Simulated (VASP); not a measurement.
# BN (F-43m) in VASP: notebook, part 2 of 2

VASP 6.6.1. Earlier steps stand in the parts before.

### 5 Relaxation of the atoms, LDA (strained cell)

Contents of INCAR:

```
PREC     = Accurate       # precision mode
ENCUT    = 520            # plane-wave cutoff, eV
EDIFF    = 1E-7           # SCF threshold, eV
ISMEAR   = 0              # smearing method
SIGMA    = 0.02           # smearing width, eV
LREAL    = F              # projectors in reciprocal space
LASPH    = T              # aspherical terms in the spheres
NELM     = 120            # most SCF steps
ALGO     = Normal         # electronic algorithm
ISIF     = 2              # what is computed and relaxed
LWAVE    = F              # write WAVECAR
LCHARG   = F              # write CHGCAR
GGA      = CA             # functional
IBRION   = 2              # ionic algorithm
NSW      = 60             # ionic steps
EDIFFG   = -0.002         # ionic threshold
GGA_COMPAT= F            
NELMIN   = 4
```

Contents of KPOINTS:

```
regular mesh
0
Gamma
  10 10 10
```

Contents of POSCAR:

```
BN
1.0
    0.0000000000      1.7720054280      1.7720054280
    1.7720054280      0.0000000000      1.7720054280
    1.7720054280      1.7720054280      0.0000000000
B N
1 1
Direct
    0.0000000000      0.0000000000      0.0000000000
    0.2500000000      0.2500000000      0.2500000000
```

Potentials or basis: VASP PAW LDA potentials, release 64 (B, N).

The run is started by

```sh
$ cat potpaw_LDA.64/B/POTCAR potpaw_LDA.64/N/POTCAR > POTCAR
$ mpirun -np 1 vasp_std > vasp.out
```

OUTCAR:

```text
PREC = Accurate
   ENCUT = 520
   EDIFF = 1E-7
   ISMEAR = 0
   LREAL = F
   LASPH = T
   NELM = 120
   ISIF = 2
   GGA = CA
   IBRION = 2
   NSW = 60
   EDIFFG = -0.002
   NELMIN = 4

 ion  position               nearest neighbor table
   1  0.000  0.000  0.000-   2 1.53   2 1.53   2 1.53   2 1.53
   2  0.250  0.250  0.250-   1 1.53   1 1.53   1 1.53   1 1.53

  LATTYP: Found a face centered cubic cell.
 ALAT       =     3.5440108560

  Lattice vectors:

 A1 = (   0.0000000000,   1.7720054280,   1.7720054280)
 A2 = (   1.7720054280,   0.0000000000,   1.7720054280)
 A3 = (   1.7720054280,   1.7720054280,   0.0000000000)

Analysis of symmetry for initial positions (statically):
=====================================================================
 Subroutine PRICEL returns:
 Original cell was already a primitive cell.

 Routine SETGRP: Setting up the symmetry group for a
 face centered cubic supercell.

 Subroutine GETGRP returns: Found 24 space group operations
 (whereof 24 operations were pure point group operations)
 out of a pool of 48 trial point group operations.

The static configuration has the point symmetry T_d .

Analysis of symmetry for dynamics (positions and initial velocities):
=====================================================================
 Subroutine PRICEL returns:
 Original cell was already a primitive cell.

 Routine SETGRP: Setting up the symmetry group for a
 face centered cubic supercell.

 Subroutine GETGRP returns: Found 24 space group operations
 (whereof 24 operations were pure point group operations)
 out of a pool of 48 trial point group operations.

The dynamic configuration has the point symmetry T_d .

 Subroutine INISYM returns: Found 24 space group operations
 (whereof 24 operations are pure point group operations),
 and found     1 'primitive' translations

----------------------------------------------------------------------------------------

                                     Primitive cell

  volume of cell :      11.1282
[... 114 lines left out ...]
   GGA     = CA    functional components
   LHFCALC =     F    Hartree Fock is set to
   AEXX    =    0.0000 exact exchange contribution
   IVDW    =     0    specifies the selected vdW correction
   LEPSILON=     F    determine dielectric tensor
   LRPA    =     F    only Hartree local field effects (RPA)
 conjugate gradient relaxation of ions
 non-spin polarized calculation
 Gauss-broadening in eV      SIGMA  =   0.02
  energy-cutoff  :      520.00
  volume of cell :       11.13
 maximum number of plane-waves:       311
   NGX =  9   NGY =  9   NGZ =  9

 number of electron       7.9999999 magnetization

 Free energy of the ion-electron system (eV)
  ---------------------------------------------------
  ext. energy  EPLUGINS =         0.00000000
  ---------------------------------------------------
  free energy    TOTEN  =       -19.39709624 eV

  energy without entropy =      -19.39709624  energy(sigma->0) =      -19.39709624

 E-fermi :   8.2476     XC(G=0): -13.3932

 val. band max:        8.1520903011   @ k =   0.0000   0.0000   0.0000
 cond. band min:      12.5635576407   @ k =   0.5000   0.5000   0.0000
 fundamental gap:      4.4114673396
 Fermi energy:         8.2476391281

 k-point     1 :       0.0000    0.0000    0.0000
  band No.  band energies     occupation
      1     -12.6074      2.00000
      2       8.1521      2.00000
      3       8.1521      2.00000
      4       8.1521      2.00000
      5      17.1159      0.00000
      6      17.1159      0.00000
      7      17.1159      0.00000
      8      19.5744      0.00000
[... 243 lines left out ...]
 k-point    24 :       0.4000    0.3000    0.0000
  band No.  band energies     occupation
      1      -8.5933      2.00000
      2       1.2000      2.00000
      3       3.3613      2.00000
      4       3.8041      2.00000
      5      14.3128      0.00000
      6      19.0658      0.00000
      7      24.2640      0.00000
      8      24.2738      0.00000

 [... further k-points ...]

------------------------ aborting loop because EDIFF is reached ----------------------------------------

  FORCE on cell =-STRESS in cart. coord.  units (eV):
  Direction    XX          YY          ZZ          XY          YZ          ZX
  --------------------------------------------------------------------------------------
  -------------------------------------------------------------------------------------
  Total        0.9869878      0.9869878      0.9869878     -0.0000000      0.0000000      0.0000000
  in kB      142.1010358    142.1010358    142.1010358     -0.0000000      0.0000000      0.0000000
  external PRESSURE =     142.1010358 kB  Pullay stress =       0.0000000 kB

 VOLUME and BASIS-vectors are now :
 -----------------------------------------------------------------------------
  energy-cutoff  :      520.00
  volume of cell :       11.13
      direct lattice vectors                 reciprocal lattice vectors
     0.000000000  1.772005428  1.772005428    -0.282166179  0.282166179  0.282166179
     1.772005428  0.000000000  1.772005428     0.282166179 -0.282166179  0.282166179
     1.772005428  1.772005428  0.000000000     0.282166179  0.282166179 -0.282166179

 POSITION                                       TOTAL-FORCE (eV/Angst)
 -----------------------------------------------------------------------------------
      0.00000      0.00000      0.00000         0.000000      0.000000      0.000000
      0.88600      0.88600      0.88600        -0.000000     -0.000000     -0.000000
 -----------------------------------------------------------------------------------
    total drift:                               -0.000000     -0.000000     -0.000000

  FREE ENERGIE OF THE ION-ELECTRON SYSTEM (eV)
  ---------------------------------------------------
  free  energy   TOTEN  =       -19.3970962411 eV

  energy  without entropy=      -19.3970962411  energy(sigma->0) =      -19.39709624

 reached required accuracy - stopping structural energy minimisation
```

Run time: 2.7 s. Hardware: 1 thread of Intel Xeon 8259CL, shared host; peak memory 0.11 GiB.

What came out:

| Item | Value |
| --- | --- |
| Free energy | -19.3971 eV |
| Pressure after relaxing | 14.2 GPa |
| Band gap on the k mesh | 4.41 eV (least direct gap 8.96 eV) |

Final structure:
```xyz
2
Lattice="0.0000 1.7720 1.7720 1.7720 0.0000 1.7720 1.7720 1.7720 0.0000" Properties=species:S:1:pos:R:3 pbc="T T T"
B     0.0000    0.0000    0.0000
N     0.8860    0.8860    0.8860
```

Caveat: the cell differs from its parent crystal (strained cell); the relaxation stopped at its first step, so nothing moved.

### 6 Overview

| task | cell | cutoff (eV) | smearing | gap on the mesh (eV) | pressure (GPa) |
| --- | --- | --- | --- | --- | --- |
| single point | as given | 600 | gaussian 0.02 eV | 4.41 | 14.0 |
| single point | as given | 600 | gaussian 0.01 eV | 4.41 | 14.0 |
| relaxation of the atoms | atoms relaxed | 520 | gaussian 0.02 eV | 4.41 | 14.2 |

Alike in all rows: level LDA; potentials or basis VASP PAW LDA potentials, release 64 (B, N); no spin polarisation; k mesh 10 × 10 × 10.

Caveats: the cell stands under pressure (at least some runs); the relaxation stopped at its first step, so nothing moved (at least some runs).

Absolute energies hang on the potentials; compare differences alone.
